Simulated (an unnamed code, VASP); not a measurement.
# TiC3: VASP beside the unnamed code

```xyz
8
Lattice="4.3620 0.0000 0.0000 -2.1810 3.7776 0.0000 0.0000 0.0000 4.6066" Properties=species:S:1:pos:R:3 pbc="T T T"
Ti    2.1810    1.2592    1.1516
Ti    0.0000    2.5184    3.4549
C     1.4449    0.8342    3.4549
C     2.9170    0.8342    3.4549
C     2.1810    2.1091    3.4549
C     0.7361    2.9433    1.1516
C    -0.7361    2.9433    1.1516
C     0.0000    1.6685    1.1516
```

Change from the starting cell: species swapped into the Pm3Dy type (P6_3/mmc, No. 194).

Alike in both runs: functional PBE; k mesh 3 × 3 × 4; occupations gaussian, width 0.2 eV; no spin polarisation.

The unnamed code relaxed the structure, and its values are those at the end. VASP's run is a single point on that final structure, the one shown.

|  | VASP | unnamed code |
| --- | --- | --- |
| version | VASP 6.6.1 | unnamed code |
| potentials or method | VASP PAW PBE potentials, release 64 (Ti_sv, C) | scalar-relativistic, plane waves, PAW |
| plane-wave cutoff (eV) | 600 | 420 |
| valence electrons in the cell | 48 | 48 |

```tsv
	VASP	unnamed code	unnamed code less VASP
gap on the k mesh at the Fermi level (eV)	none	none	-
pressure (GPa)	0.5	-0.1	-0.53
rms of the force components (eV/Å)	0.060	0.005	-0.0553
```

A gap of «none» marks a metal or a gap that the smearing closes.

The k mesh is coarse, so the values compare programs but aren't converged.

Run times:

- unnamed code: 13 s of wall time on 1 thread of an AMD EPYC 9R45 (Zen 5), started by `dft run input.yaml --threads 1 --pin off --max-ram 2560MiB --backend cpu --events-out ev --progress --plain --runs-dir out`.

Each run was timed once on a shared host, so it is rough. The unnamed code's time covers its whole relaxation, of 15 steps. The unnamed code was a development build.
